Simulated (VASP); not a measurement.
# Gd (Im-3m) in VASP: further runs

Runs on Gd. Level: PBE. Tasks: single point.

All numbers are computed with VASP 6.6.1; they aren't measurements. Logs are shortened: lines on timing, memory, paths and dates and some standing lists are left out, and cuts for length are marked.

### Step 1. The cell of the first run

Symmetry: Im-3m, No. 229, cubic system. The conventional cell has a = 4.050 Å, b = 4.050 Å, c = 4.050 Å, α = 90.00°, β = 90.00°, γ = 90.00°. Gd (site symmetry m-3m) has 14 Gd at 3.51 to 4.05 Å within 4.6 Å.

This isn't the form of Gd at room conditions, which is hcp.

### Step 2. Single point, PBE, collinear spin, ferromagnetic start

INCAR

```
SYSTEM = Gd
PREC = Accurate
ENCUT = 520
EDIFF = 1E-6
ISMEAR = -1
SIGMA = 0.05
LREAL = .FALSE.
LASPH = .TRUE.
NELM = 150
ALGO = Normal
ISIF = 2
LWAVE = .FALSE.
LCHARG = .TRUE.
ISPIN = 2
MAGMOM = 8.8
LORBIT = 11
NUPDOWN = 8.8
LMAXMIX = 6
GGA = PE
LELF = .TRUE.
LVHAR = .TRUE.
NBANDS = 19
```

KPOINTS

```
Automatic mesh
0
G
  8 8 8
  0 0 0
```

POSCAR

```
Gd
1.0
   -2.0250000000      2.0250000000      2.0250000000
    2.0250000000     -2.0250000000      2.0250000000
    2.0250000000      2.0250000000     -2.0250000000
Gd
1
Direct
    0.0000000000      0.0000000000      0.0000000000
```

Potentials or basis: VASP PAW PBE potentials, release 64 (Gd).

Command:

```console
$ cat potpaw_PBE.64/Gd/POTCAR > POTCAR
$ mpirun -np 1 vasp_std > vasp.out
```

OUTCAR:

```text
SYSTEM = Gd
   PREC = Accurate
   ENCUT = 520
   EDIFF = 1E-6
   ISMEAR = -1
   LREAL = .FALSE.
   LASPH = .TRUE.
   NELM = 150
   ISIF = 2
   ISPIN = 2
   LORBIT = 11
   NUPDOWN = 8.8
   GGA = PE

 ion  position               nearest neighbor table
   1  0.000  0.000  0.000-

  LATTYP: Found a body centered cubic cell.
 ALAT       =     4.0500000000

  Lattice vectors:

 A1 = (  -2.0250000000,   2.0250000000,   2.0250000000)
 A2 = (   2.0250000000,  -2.0250000000,   2.0250000000)
 A3 = (   2.0250000000,   2.0250000000,  -2.0250000000)

Analysis of symmetry for initial positions (statically):
=====================================================================
 Subroutine PRICEL returns:
 Original cell was already a primitive cell.

 Routine SETGRP: Setting up the symmetry group for a
 body centered cubic supercell.

 Subroutine GETGRP returns: Found 48 space group operations
 (whereof 48 operations were pure point group operations)
 out of a pool of 48 trial point group operations.

The static configuration has the point symmetry O_h .

Analysis of symmetry for dynamics (positions and initial velocities):
=====================================================================
 Subroutine PRICEL returns:
 Original cell was already a primitive cell.

 Routine SETGRP: Setting up the symmetry group for a
 body centered cubic supercell.

 Subroutine GETGRP returns: Found 48 space group operations
 (whereof 48 operations were pure point group operations)
 out of a pool of 48 trial point group operations.

The dynamic configuration has the point symmetry O_h .

Analysis of structural, dynamic, and magnetic symmetry:
=====================================================================
 Subroutine PRICEL returns:
 Original cell was already a primitive cell.

 Routine SETGRP: Setting up the symmetry group for a
 body centered cubic supercell.

 Subroutine GETGRP returns: Found 48 space group operations
 (whereof 48 operations were pure point group operations)
 out of a pool of 48 trial point group operations.

The overall configuration has the point symmetry O_h .

 Subroutine INISYM returns: Found 48 space group operations
 (whereof 48 operations are pure point group operations),
 and found     1 'primitive' translations

----------------------------------------------------------------------------------------

                                     Primitive cell

  volume of cell :      33.2151

  direct lattice vectors                    reciprocal lattice vectors
    -2.025000000  2.025000000  2.025000000     0.000000000  0.246913580  0.246913580
     2.025000000 -2.025000000  2.025000000     0.246913580  0.000000000  0.246913580
     2.025000000  2.025000000 -2.025000000     0.246913580  0.246913580  0.000000000

  length of vectors
     3.507402885  3.507402885  3.507402885     0.349188534  0.349188534  0.349188534

  position of ions in fractional coordinates (direct lattice)
     0.000000000  0.000000000  0.000000000

  ion indices of the primitive-cell ions
   primitive index   ion index
                 1           1

----------------------------------------------------------------------------------------

 KPOINTS: Automatic mesh

Automatic generation of k-mesh.
 Grid dimensions read from file:
 generate k-points for:    8    8    8

 Generating k-lattice:

  Cartesian coordinates                     Fractional coordinates (reciprocal lattice)
     0.000000000  0.030864198  0.030864198     0.125000000  0.000000000  0.000000000
     0.030864198  0.000000000  0.030864198     0.000000000  0.125000000  0.000000000
     0.030864198  0.030864198  0.000000000     0.000000000  0.000000000  0.125000000

  Length of vectors
     0.043648567  0.043648567  0.043648567

  Shift w.r.t. Gamma in fractional coordinates (k-lattice)
     0.000000000  0.000000000  0.000000000

 Subroutine IBZKPT returns following result:
 ===========================================

 Found     29 irreducible k-points:

 Following reciprocal coordinates:
            Coordinates               Weight
  0.000000  0.000000  0.000000      1.000000
  0.125000  0.000000  0.000000     12.000000
  0.250000  0.000000  0.000000     12.000000
  0.375000  0.000000  0.000000     12.000000
  0.500000  0.000000  0.000000      6.000000
  0.125000  0.125000  0.000000     24.000000
[... 16 lines left out ...]
 -0.250000  0.250000  0.250000      6.000000
 -0.375000  0.375000  0.250000     24.000000
 [... further k-points ...]
   k-points           NKPTS =     29   k-points in BZ     NKDIM =     29   number of bands    NBANDS=     19
   number of dos      NEDOS =    301   number of ions     NIONS =      1
   total plane-waves  NPLWV =  21952
   dimension x,y,z NGX =    28 NGY =   28 NGZ =   28
   dimension x,y,z NGXF=    56 NGYF=   56 NGZF=   56
   ions per type =               1
   NGX,Y,Z   is equivalent  to a cutoff of  13.27, 13.27, 13.27 a.u.
   NGXF,Y,Z  is equivalent  to a cutoff of  26.54, 26.54, 26.54 a.u.
 SYSTEM =  Gd
   PREC   = accura    normal or accurate (medium, high low for compatibility)
   ISTART =      0    job   : 0-new  1-cont  2-samecut
   ICHARG =      2    charge: 1-file 2-atom 10-const
   ISPIN  =      2    spin polarized calculation?
   LNONCOLLINEAR =      F non collinear calculations
   LSORBIT =      F    spin-orbit coupling
   LASPH  =      T    aspherical Exc in radial PAW
   ENCUT  =  520.0 eV  38.22 Ry    6.18 a.u.   6.52  6.52  6.52*2*pi/ulx,y,z
   NELM   =    150;   NELMIN=  2; NELMDL= -5     # of ELM steps
   EDIFF  = 0.1E-05   stopping-criterion for ELM
   LREAL  =      F    real-space projection
   EDIFFG = 0.1E-04   stopping-criterion for IOM
   NSW    =      0    number of steps for IOM
   IBRION =     -1    ionic relax: 0-MD 1-quasi-New 2-CG
   NFREE  =      0    steps in history (QN), initial steepest desc. (CG)
   ISIF   =      2    stress and relaxation
   ISYM   =      2    0-nonsym 1-usesym 2-fastsym
   POTIM  = 0.5000    time-step for ionic-motion
   TEBEG  =    0.0;   TEEND  =   0.0 temperature during run
   PSTRESS=    0.0 pullay stress
   NELECT =      18.0000    total number of electrons
   NUPDOWN=       8.8000    fix difference up-down
   EMIN   =  10.00;   EMAX   =-10.00  energy-range for DOS
   EFERMI =   0.00;   METHOD = LEGACY
   ISMEAR =    -1;   SIGMA  =   0.05  broadening in eV -4-tet -1-fermi 0-gaus
   EFERMI_NEDOS =   21; number of points for ismear=-14 and -15
   IALGO  =     38    algorithm
   IMIX   =      4    mixing-type and parameters
     AMIX     =   0.40;   BMIX     =  1.00
     AMIX_MAG =   1.60;   BMIX_MAG =  1.00
  volume/ion in A,a.u.               =      33.22       224.15
  Fermi-wavevector in a.u.,A,eV,Ry     =   1.334711  2.522238 24.238153  1.781454
  Thomas-Fermi vector in A             =   2.463472
   LORBIT       =     11    0 simple, 1 ext, 2 COOP (PROOUT), +10 PAW based schemes
   GGA     = PE    functional components
   LHFCALC =     F    Hartree Fock is set to
   AEXX    =    0.0000 exact exchange contribution
   IVDW    =     0    specifies the selected vdW correction
   LEPSILON=     F    determine dielectric tensor
   LRPA    =     F    only Hartree local field effects (RPA)
 spin polarized calculation
  energy-cutoff  :      520.00
  volume of cell :       33.22
 maximum number of plane-waves:       935
 NGX is ok and might be reduce to    28

 number of electron      18.0000008 magnetization       8.8000012

 Free energy of the ion-electron system (eV)
  ---------------------------------------------------
  ext. energy  EPLUGINS =         0.00000000
  ---------------------------------------------------
  free energy    TOTEN  =       -11.43208308 eV

  energy without entropy =      -11.41521587  energy(sigma->0) =      -11.42364948

 E-fermi :   2.6255     XC(G=0):  -9.8671

 val. band max:        3.0935471808   @ k =   0.2500   0.0000   0.0000
 cond. band min:       2.6514929542   @ k =   0.5000   0.5000   0.3750
 fundamental gap:     -0.4420542266
 Fermi energy:         3.1219887373

 spin component 1

 k-point     1 :       0.0000    0.0000    0.0000
  band No.  band energies     occupation
      1     -42.5371      1.00000
      2     -19.5536      1.00000
      3     -19.5536      1.00000
      4     -19.5536      1.00000
      5      -2.5129      1.00000
      6      -2.3067      1.00000
[... 11 lines left out ...]
     18      12.9199      0.00000
     19      12.9199      0.00000

 k-point     2 :       0.1250    0.0000    0.0000
  band No.  band energies     occupation
      1     -42.5274      1.00000
      2     -19.6627      1.00000
      3     -19.5875      1.00000
      4     -19.5542      1.00000
      5      -2.3015      1.00000
      6      -2.2964      1.00000
[... 11 lines left out ...]
     18      13.2941      0.00000
     19      13.7071      0.00000

 k-point     3 :       0.2500    0.0000    0.0000
  band No.  band energies     occupation
      1     -42.5039      1.00000
      2     -19.9159      1.00000
      3     -19.6681      1.00000
      4     -19.5555      1.00000
      5      -2.2930      1.00000
      6      -2.2684      1.00000
[... 11 lines left out ...]
     18      13.0788      0.00000
     19      14.1430      0.00000

 k-point     4 :       0.3750    0.0000    0.0000
  band No.  band energies     occupation
      1     -42.4802      1.00000
      2     -20.1562      1.00000
      3     -19.7472      1.00000
      4     -19.5570      1.00000
      5      -2.2923      1.00000
      6      -2.2597      1.00000
[... 407 lines left out ...]
     18      11.7332      0.00000
     19      11.7332      0.00000

 k-point    23 :      -0.2500    0.2500    0.2500
  band No.  band energies     occupation
      1     -42.4749      1.00000
      2     -19.9292      1.00000
      3     -19.7922      1.00000
      4     -19.7922      1.00000
      5      -2.2691      1.00000
      6      -2.2495      1.00000
[... 11 lines left out ...]
     18      12.5977      0.00000
     19      15.8659      0.00000

 k-point    24 :      -0.3750    0.3750    0.2500
  band No.  band energies     occupation
      1     -42.4542      1.00000
      2     -20.0746      1.00000
      3     -19.8776      1.00000
      4     -19.8130      1.00000
      5      -2.2739      1.00000
      6      -2.2639      1.00000
[... 11 lines left out ...]
     18      12.3415      0.00000
     19      13.7866      0.00000

 [... further k-points ...]

 spin component 2

 k-point     1 :       0.0000    0.0000    0.0000
  band No.  band energies     occupation
      1     -39.0617      1.00000
      2     -16.8635      1.00000
      3     -16.8635      1.00000
      4     -16.8635      1.00000
      5      -0.6237      1.00000
      6       3.1817      0.00001
[... 11 lines left out ...]
     18      14.9637      0.00000
     19      14.9637      0.00000

 k-point     2 :       0.1250    0.0000    0.0000
  band No.  band energies     occupation
      1     -39.0500      1.00000
      2     -16.9896      1.00000
      3     -16.9020      1.00000
      4     -16.8644      1.00000
      5      -0.1719      1.00000
      6       3.1750      0.00002
[... 11 lines left out ...]
     18      15.3274      0.00000
     19      15.7317      0.00000

 k-point     3 :       0.2500    0.0000    0.0000
  band No.  band energies     occupation
      1     -39.0217      1.00000
      2     -17.2805      1.00000
      3     -16.9935      1.00000
      4     -16.8665      1.00000
      5       0.9313      1.00000
      6       3.1782      0.00002
[... 11 lines left out ...]
     18      15.0914      0.00000
     19      16.1914      0.00000

 k-point     4 :       0.3750    0.0000    0.0000
  band No.  band energies     occupation
      1     -38.9933      1.00000
      2     -17.5546      1.00000
      3     -17.0830      1.00000
      4     -16.8689      1.00000
      5       1.8048      1.00000
      6       3.1926      0.00001
[... 407 lines left out ...]
     18      13.7242      0.00000
     19      13.7242      0.00000

 k-point    23 :      -0.2500    0.2500    0.2500
  band No.  band energies     occupation
      1     -38.9871      1.00000
      2     -17.2969      1.00000
      3     -17.1346      1.00000
      4     -17.1346      1.00000
      5       2.2142      0.99973
      6       3.0371      0.00027
[... 11 lines left out ...]
     18      14.5188      0.00000
     19      17.9877      0.00000

 k-point    24 :      -0.3750    0.3750    0.2500
  band No.  band energies     occupation
      1     -38.9624      1.00000
      2     -17.4596      1.00000
      3     -17.2314      1.00000
      4     -17.1595      1.00000
      5       2.8296      0.01659
      6       3.0094      0.00046
[... 11 lines left out ...]
     18      14.3451      0.00000
     19      15.8948      0.00000

 [... further k-points ...]

------------------------ aborting loop because EDIFF is reached ----------------------------------------

  FORCE on cell =-STRESS in cart. coord.  units (eV):
  Direction    XX          YY          ZZ          XY          YZ          ZX
  --------------------------------------------------------------------------------------
  -------------------------------------------------------------------------------------
  Total        0.4714870      0.4714870      0.4714870      0.0000000      0.0000000      0.0000000
  in kB       22.7428673     22.7428673     22.7428673      0.0000000      0.0000000      0.0000000
  external PRESSURE =      22.7428673 kB  Pullay stress =       0.0000000 kB

 VOLUME and BASIS-vectors are now :
 -----------------------------------------------------------------------------
  energy-cutoff  :      520.00
  volume of cell :       33.22
      direct lattice vectors                 reciprocal lattice vectors
    -2.025000000  2.025000000  2.025000000     0.000000000  0.246913580  0.246913580
     2.025000000 -2.025000000  2.025000000     0.246913580  0.000000000  0.246913580
     2.025000000  2.025000000 -2.025000000     0.246913580  0.246913580  0.000000000

 POSITION                                       TOTAL-FORCE (eV/Angst)
 -----------------------------------------------------------------------------------
      0.00000      0.00000      0.00000         0.000000      0.000000      0.000000
 -----------------------------------------------------------------------------------
    total drift:                                0.000000      0.000000      0.000000

  FREE ENERGIE OF THE ION-ELECTRON SYSTEM (eV)
  ---------------------------------------------------
  free  energy   TOTEN  =       -11.4320830817 eV

  energy  without entropy=      -11.4152158708  energy(sigma->0) =      -11.42364948

 total charge

# of ion       s       p       d       f       tot
--------------------------------------------------
    1        2.063   5.573   0.639   6.922  15.196

 magnetization (x)

# of ion       s       p       d       f       tot
--------------------------------------------------
    1        0.012  -0.019   0.511   6.890   7.394
```

Run time: 35 s. Hardware: 1 thread of AMD EPYC 9R45 (Zen 5), shared host; peak memory 0.16 GiB.

What came out:

| Property | Result |
| --- | --- |
| Free energy | -11.4321 eV |
| Pressure | 2.3 GPa |
| Net moment | 8.80 μB per cell |
| Site moments | Gd +7.39 μB |
| Valence electrons inside the program's atomic spheres | Gd 15.20 |

Caveat: spin-orbit coupling is left out, which moves the levels of the heavy elements; the total moment is fixed, so each spin has its own Fermi level and the state may be an excited one; semilocal functionals describe open f shells poorly, which spoils levels, moments and volumes. The state reached can hang on the start; a lower one may exist.

[end of part 1 of 2]
